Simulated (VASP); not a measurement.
Runs of VASP 6.6.1 on Li2S. The structure is that of space group Fm-3m (No. 225), or close to it. The cells are those of the table. 

```csv
cell,gap on the mesh (eV),pressure (GPa)
"a = 4.165 Å, angles 60.0°, 3 atoms",3.43,-3.4
"a = 4.074 Å, angles 60.0°, 3 atoms",3.41,-1.4
"a = 3.910 Å, angles 60.0°, 3 atoms",3.32,4.5
"a = 4.114 Å, angles 60.0°, 3 atoms",(a),(b)
"a = 4.034 Å, angles 60.0°, 3 atoms",(c),-0.1
```

Alike in all rows: task single point; level PBE; potentials or basis VASP PAW PBE potentials, release 64 (Li_sv, S); no spin polarisation; k mesh 8 × 8 × 8; cutoff (eV) 750; smearing gaussian 0.02 eV.

Fill in the values left out.

(a) 3.42; (b) -2.3; (c) 3.39.

Caveats: the cell stands under tension (at least some runs); the cell stands under pressure (at least some runs).

A k mesh can miss the band edges.

Cost: 5 timed runs behind this (PBE single point; inputs of 3 atoms) took 20 to 30 s of wall time each (median 22 s), on one MPI rank of Intel Xeon Platinum 8259CL (Skylake/Cascade Lake). The hosts were shared with other jobs.
